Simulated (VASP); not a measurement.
A run of VASP 6.6.1:

Contents of INCAR:

```
SYSTEM = InW8C8
PREC = Accurate
ENCUT = 1000
EDIFF = 1E-6
ISMEAR = 0
SIGMA = 0.05
LREAL = Auto
LASPH = .TRUE.
NELM = 120
ALGO = Normal
ISIF = 2
LWAVE = .FALSE.
LCHARG = .FALSE.
GGA = PE
NBANDS = 92
GGA_COMPAT = .FALSE.
NELMDL = -8
```

Contents of KPOINTS:

```
Automatic mesh
0
G
  3 3 1
  0 0 0
```

Contents of POSCAR:

```
InW8C8
1.0
    5.8006000000      0.0000000000      0.0000000000
   -2.9003000000      5.0234670000      0.0000000000
    0.0000000000      0.0000000000     15.2466500000
W C In
8 8 1
Direct
    0.0000000000      0.0000000000      0.0655881784
   -0.0004951599     -0.0023270781      0.2531841421
    0.0000000498      0.5000000995      0.0655881784
   -0.0000431961      0.4981513763      0.2550686216
    0.5000000000      0.0000000000      0.0655881784
    0.4997078376     -0.0021803667      0.2531952921
    0.5000000498      0.5000000995      0.0655881784
    0.5001414898      0.4988238203      0.2528556765
    0.3332454337      0.1675066244      0.1518102665
    0.3329558101      0.1593381623      0.3258892281
    0.3333634836      0.6681564744      0.1521227942
    0.3292257514      0.6538440483      0.3307283895
    0.8330971067      0.1673447840      0.1525269485
    0.8340181615      0.1597892452      0.3302244100
    0.8337927296      0.6679412844      0.1518932356
    0.8316494953      0.6544068071      0.3310281275
    0.6618022390      0.8072365161      0.4444650464
```

Potentials or basis: VASP PAW PBE potentials, release 64 (W_sv, C_h, In_d).

Run with:

```sh
$ cat potpaw_PBE.64/W_sv/POTCAR potpaw_PBE.64/C_h/POTCAR potpaw_PBE.64/In_d/POTCAR > POTCAR
$ mpirun -np 1 vasp_std > vasp.out
```

Hardware: 1 thread of Intel(R) Xeon(R) 6975P-C (Granite Rapids), on a shared host.

Task: How long does it take, and how much memory?

Result: Run time: 18 min on 1 thread of Intel(R) Xeon(R) 6975P-C (Granite Rapids), on a shared host, peak memory 1.3 GiB. Counts: scf iterations 29, k points 5.
